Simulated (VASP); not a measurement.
Write the native input for VASP 6.6.1 that does the following.

```
Task                   : single point
Functional             : r2SCAN
Potentials or basis    : VASP PAW PBE potentials, release 64 (Ta_sv_GW, N)
Cutoff                 : 770 eV
k mesh                 : 10 × 10 × 6
Occupations            : fermi-dirac, width 0.05 eV
Spin                   : no spin polarisation
Dipole correction      : no
Further INCAR settings : ALGO = Normal; EDIFF = 1e-06; NBANDS = 22
```

Ta2N:

```xyz
3
Lattice="3.1129 0.0000 0.0000 -1.5564 2.6958 0.0000 0.0000 0.0000 4.8698" Properties=species:S:1:pos:R:3 pbc="T T T"
Ta    0.0000    1.7972    1.2404
Ta    1.5564    0.8986    3.6294
N     0.0000    0.0000    0.0000
```

The input as run:

POSCAR

```
Ta2N
1.0
    3.1128615060      0.0000000000      0.0000000000
   -1.5564307530      2.6958171426      0.0000000000
    0.0000000000      0.0000000000      4.8698410000
Ta N
2 1
Direct
    0.3333333333      0.6666666667      0.2547110000
    0.6666666667      0.3333333333      0.7452890000
    0.0000000000      0.0000000000      0.0000000000
```

INCAR.step1

```
SYSTEM = Ta2N
  ALGO = Normal
  EDIFF = 1E-5
  ENCUT = 770
  GGA = PE
  GGA_COMPAT = .False.
  ISMEAR = -1
  LASPH = .True.
  LCHARG = .False.
  LREAL = .False.
  LWAVE = .True.
  NBANDS = 22
  NELM = 120
  PREC = Accurate
  SIGMA = 0.05
```

INCAR.step2

```
SYSTEM = Ta2N
  ALGO = Normal
  EDIFF = 1E-6
  ENCUT = 770
  GGA_COMPAT = .False.
  ISIF = 2
  ISMEAR = -1
  ISTART = 1
  LASPH = .True.
  LCHARG = .False.
  LMIXTAU = .True.
  LREAL = .False.
  LWAVE = .False.
  METAGGA = R2SCAN
  NBANDS = 22
  NELM = 120
  PREC = Accurate
  SIGMA = 0.05
```

KPOINTS

```
k-points
0
Gamma
  10 10 6
  0 0 0
```

Potentials or basis: VASP PAW PBE potentials, release 64 (Ta_sv_GW, N).

Run with:

```bash
$ cat potpaw_PBE.64/Ta_sv_GW/POTCAR potpaw_PBE.64/N/POTCAR > POTCAR
$ cp INCAR.step1 INCAR
$ mpirun -np 1 vasp_std > vasp.out
$ cp INCAR.step2 INCAR
$ mpirun -np 1 vasp_std > vasp.out
```

It gave:

The pressure is -5.5 GPa and the largest force is 0.144 eV/Å. The band gap on the k mesh is zero (an odd number of electrons rules out a gap without spin polarisation).

Caveat: the cell stands under tension; the PAW data sets were made with another functional, which shifts forces and pressure a little; spin-orbit coupling is left out, which moves the levels of the heavy elements.

Wall time 4.2 min on 1 thread of Intel(R) Xeon(R) 6975P-C (Granite Rapids) (shared host), peak memory 0.27 GiB.
